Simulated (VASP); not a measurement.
# Cs2NaZnF6 (Fm-3m) in VASP: single point with PBE

Aim: the single point of Cs2NaZnF6 with PBE.

All numbers are computed with VASP 6.6.1; they aren't measurements. Logs are shortened: lines on timing, memory, paths and dates and some standing lists are left out, and cuts for length are marked.

## 1. The cell of the first run

The structure is cubic, space group Fm-3m (No. 225). Conventional cell: a = 8.517 Å, b = 8.517 Å, c = 8.517 Å, α = 90.00°, β = 90.00°, γ = 90.00°. Within 2.6 Å of Zn (site symmetry m-3m) lie 6 F at 1.95 Å. Within 2.6 Å of F (site symmetry 4mm) lie 1 Zn at 1.95 Å and 1 Na at 2.31 Å. Cs (site symmetry -43m) has 12 F at 3.02 Å and 4 Zn at 3.69 Å and 4 Na at 3.69 Å within 4.0 Å. Na (site symmetry m-3m) has 6 F at 2.31 Å within 3.1 Å.

## 2. Single point, PBE

INCAR reads:

```
ALGO = Normal
EDIFF = 1E-7
ENCUT = 520
GGA = PE
ISIF = 2
ISMEAR = -1
LASPH = True
LCHARG = False
LREAL = False
LWAVE = False
NBANDS = 50
NELM = 100
PREC = Accurate
SIGMA = 0.1
```

KPOINTS reads:

```
k-points
0
Gamma
  4 4 4
```

POSCAR reads:

```
Cs2NaZnF6
1.0
    0.0000000000      4.2586920000      4.2586920000
    4.2586920000      0.0000000000      4.2586920000
    4.2586920000      4.2586920000      0.0000000000
Zn F Cs Na
1 6 2 1
Direct
    0.0000000000      0.0000000000      0.0000000000
    0.7716000000      0.2284000000      0.2284000000
    0.2284000000      0.7716000000      0.2284000000
    0.2284000000      0.7716000000      0.7716000000
    0.7716000000      0.2284000000      0.7716000000
    0.2284000000      0.2284000000      0.7716000000
    0.7716000000      0.7716000000      0.2284000000
    0.2500000000      0.2500000000      0.2500000000
    0.7500000000      0.7500000000      0.7500000000
    0.5000000000      0.5000000000      0.5000000000
```

Potentials or basis: VASP PAW PBE potentials, release 64 (Zn, F, Cs_sv, Na_pv).

The run is started by

```sh
$ cat potpaw_PBE.64/Zn/POTCAR potpaw_PBE.64/F/POTCAR potpaw_PBE.64/Cs_sv/POTCAR potpaw_PBE.64/Na_pv/POTCAR > POTCAR
$ mpirun -np 1 vasp_std > vasp.out
```

OUTCAR:

```text
EDIFF = 1E-7
   ENCUT = 520
   GGA = PE
   ISIF = 2
   ISMEAR = -1
   LASPH = True
   LREAL = False
   NELM = 100
   PREC = Accurate

 ion  position               nearest neighbor table
   1  0.000  0.000  0.000-   2 1.95   3 1.95   4 1.95   5 1.95   6 1.95   7 1.95
   2  0.772  0.228  0.228-   1 1.95  10 2.31
   3  0.228  0.772  0.228-   1 1.95  10 2.31
   4  0.228  0.772  0.772-   1 1.95  10 2.31
   5  0.772  0.228  0.772-   1 1.95  10 2.31
   6  0.228  0.228  0.772-   1 1.95  10 2.31
   7  0.772  0.772  0.228-   1 1.95  10 2.31
   8  0.250  0.250  0.250-
   9  0.750  0.750  0.750-
  10  0.500  0.500  0.500-   2 2.31   3 2.31   4 2.31   5 2.31   6 2.31   7 2.31

  LATTYP: Found a face centered cubic cell.
 ALAT       =     8.5173840000

  Lattice vectors:

 A1 = (   0.0000000000,   4.2586920000,   4.2586920000)
 A2 = (   4.2586920000,   0.0000000000,   4.2586920000)
 A3 = (   4.2586920000,   4.2586920000,   0.0000000000)

Analysis of symmetry for initial positions (statically):
=====================================================================
 Subroutine PRICEL returns:
 Original cell was already a primitive cell.

 Routine SETGRP: Setting up the symmetry group for a
 face centered cubic supercell.

 Subroutine GETGRP returns: Found 48 space group operations
 (whereof 48 operations were pure point group operations)
 out of a pool of 48 trial point group operations.

The static configuration has the point symmetry O_h .

Analysis of symmetry for dynamics (positions and initial velocities):
=====================================================================
 Subroutine PRICEL returns:
 Original cell was already a primitive cell.

 Routine SETGRP: Setting up the symmetry group for a
 face centered cubic supercell.

 Subroutine GETGRP returns: Found 48 space group operations
 (whereof 48 operations were pure point group operations)
 out of a pool of 48 trial point group operations.

The dynamic configuration has the point symmetry O_h .

 Subroutine INISYM returns: Found 48 space group operations
 (whereof 48 operations are pure point group operations),
 and found     1 'primitive' translations

----------------------------------------------------------------------------------------

                                     Primitive cell

[... 95 lines left out ...]
   ISIF   =      2    stress and relaxation
   ISYM   =      2    0-nonsym 1-usesym 2-fastsym
   POTIM  = 0.5000    time-step for ionic-motion
   TEBEG  =    0.0;   TEEND  =   0.0 temperature during run
   PSTRESS=    0.0 pullay stress
   NELECT =      79.0000    total number of electrons
   NUPDOWN=      -1.0000    fix difference up-down
   EMIN   =  10.00;   EMAX   =-10.00  energy-range for DOS
   EFERMI =   0.00;   METHOD = LEGACY
   ISMEAR =    -1;   SIGMA  =   0.10  broadening in eV -4-tet -1-fermi 0-gaus
   EFERMI_NEDOS =   21; number of points for ismear=-14 and -15
   IALGO  =     38    algorithm
   IMIX   =      4    mixing-type and parameters
     AMIX     =   0.40;   BMIX     =  1.00
     AMIX_MAG =   1.60;   BMIX_MAG =  1.00
  volume/ion in A,a.u.               =      15.45       104.24
  Fermi-wavevector in a.u.,A,eV,Ry     =   1.309175  2.473982 23.319550  1.713939
  Thomas-Fermi vector in A             =   2.439791
   LORBIT       =      0    0 simple, 1 ext, 2 COOP (PROOUT), +10 PAW based schemes
   GGA     = PE    functional components
   LHFCALC =     F    Hartree Fock is set to
   AEXX    =    0.0000 exact exchange contribution
   IVDW    =     0    specifies the selected vdW correction
   LEPSILON=     F    determine dielectric tensor
   LRPA    =     F    only Hartree local field effects (RPA)
 non-spin polarized calculation
  energy-cutoff  :      520.00
  volume of cell :      154.48
 maximum number of plane-waves:      4184
 NGX is ok and might be reduce to    48

 number of electron      78.9999998 magnetization

 Free energy of the ion-electron system (eV)
  ---------------------------------------------------
  ext. energy  EPLUGINS =         0.00000000
  ---------------------------------------------------
  free energy    TOTEN  =       -38.59062592 eV

  energy without entropy =      -38.36034859  energy(sigma->0) =      -38.47548725

 E-fermi :  -1.2698     XC(G=0):  -9.7272

 val. band max:       -1.2999665678   @ k =   0.0000   0.0000   0.0000
 cond. band min:       5.5266517602   @ k =   0.0000   0.0000   0.0000
 fundamental gap:      6.8266183280
 Fermi energy:        -1.2697773567

 k-point     1 :       0.0000    0.0000    0.0000
  band No.  band energies     occupation
      1     -21.8203      2.00000
      2     -21.4652      2.00000
      3     -21.4652      2.00000
      4     -21.4652      2.00000
      5     -21.1450      2.00000
      6     -21.1450      2.00000
[... 413 lines left out ...]
     49      10.3719      0.00000
     50      10.3719      0.00000

------------------------ aborting loop because EDIFF is reached ----------------------------------------

  FORCE on cell =-STRESS in cart. coord.  units (eV):
  Direction    XX          YY          ZZ          XY          YZ          ZX
  --------------------------------------------------------------------------------------
  -------------------------------------------------------------------------------------
  Total        6.9551115      6.9551115      6.9551115      0.0000000      0.0000000     -0.0000000
  in kB       72.1366527     72.1366527     72.1366527      0.0000000      0.0000000     -0.0000000
  external PRESSURE =      72.1366527 kB  Pullay stress =       0.0000000 kB

 VOLUME and BASIS-vectors are now :
 -----------------------------------------------------------------------------
  energy-cutoff  :      520.00
  volume of cell :      154.48
      direct lattice vectors                 reciprocal lattice vectors
     0.000000000  4.258692000  4.258692000    -0.117406941  0.117406941  0.117406941
     4.258692000  0.000000000  4.258692000     0.117406941 -0.117406941  0.117406941
     4.258692000  4.258692000  0.000000000     0.117406941  0.117406941 -0.117406941

 POSITION                                       TOTAL-FORCE (eV/Angst)
 -----------------------------------------------------------------------------------
      0.00000      0.00000      0.00000         0.000000     -0.000000     -0.000000
      1.94537      4.25869      4.25869         0.492167     -0.000000     -0.000000
      4.25869      1.94537      4.25869         0.000000      0.492167     -0.000000
      6.57201      4.25869      4.25869        -0.492167     -0.000000     -0.000000
      4.25869      6.57201      4.25869         0.000000     -0.492167     -0.000000
      4.25869      4.25869      1.94537         0.000000     -0.000000      0.492167
      4.25869      4.25869      6.57201         0.000000     -0.000000     -0.492167
      2.12935      2.12935      2.12935        -0.000000     -0.000000     -0.000000
      6.38804      6.38804      6.38804         0.000000      0.000000     -0.000000
      4.25869      4.25869      4.25869         0.000000     -0.000000     -0.000000
 -----------------------------------------------------------------------------------
    total drift:                                0.000000     -0.000000     -0.000000

  FREE ENERGIE OF THE ION-ELECTRON SYSTEM (eV)
  ---------------------------------------------------
  free  energy   TOTEN  =       -38.5906259185 eV

  energy  without entropy=      -38.3603485865  energy(sigma->0) =      -38.47548725
```

OSZICAR:

```text
N       E                     dE             d eps       ncg     rms          rms(c)
DAV:   1     0.930287849104E+03    0.93029E+03   -0.38970E+04   800   0.174E+03
DAV:   2     0.719151924112E+02   -0.85837E+03   -0.81179E+03   920   0.458E+02
DAV:   3    -0.408008576745E+02   -0.11272E+03   -0.11120E+03   900   0.178E+02
[... 11 lines left out ...]
DAV:  15    -0.385906264992E+02    0.64370E-05   -0.34113E-05   970   0.447E-02    0.686E-03
DAV:  16    -0.385906263248E+02    0.17441E-06   -0.65859E-06  1096   0.129E-02    0.456E-03
DAV:  17    -0.385906260332E+02    0.29157E-06   -0.20196E-06   930   0.309E-02    0.193E-03
DAV:  18    -0.385906259227E+02    0.11048E-06   -0.44056E-07   812   0.122E-02    0.675E-04
DAV:  19    -0.385906259185E+02    0.41673E-08   -0.63241E-08   480   0.282E-03
   1 F= -.38590626E+02 E0= -.38475487E+02  d E =-.230277E+00
```

stdout:

```text
POSCAR found type information on POSCAR ZnF CsNa
 POSCAR found :  4 types and      10 ions
 scaLAPACK will be used
 LDA part: xc-table for (Slater+PW92), standard interpolation
 POSCAR, INCAR and KPOINTS ok, starting setup
 FFT: planning ... GRIDC
 FFT: planning ... GRID_SOFT
 FFT: planning ... GRID
 WAVECAR not read
 entering main loop
```

Wall time 2.1 min (1 thread of Intel Xeon Platinum 8375C at 2.90GHz (Ice Lake), shared host); peak memory 0.35 GiB.

Results:

| Item | Value |
| --- | --- |
| Free energy | -38.5906 eV |
| Pressure | 7.2 GPa |
| Largest force | 0.492 eV/Å |
| Band gap on the k mesh | zero (an odd number of electrons rules out a gap without spin polarisation) |

Forces in eV/Å, atoms in the order of the input:
```
Zn   0.000  0.000  0.000
F    0.492  0.000  0.000
F    0.000  0.492  0.000
F   -0.492  0.000  0.000
F    0.000 -0.492  0.000
F    0.000  0.000  0.492
F    0.000  0.000 -0.492
Cs   0.000  0.000  0.000
Cs   0.000  0.000  0.000
Na   0.000  0.000  0.000
```

Caveat: the cell stands under pressure; spin-orbit coupling is left out, which moves the levels of the heavy elements; an odd number of electrons without spin polarisation forces a metal; a magnetic or distorted state may lie lower.

The gap in the log of VASP goes by the Fermi energy; the results here count the filled bands.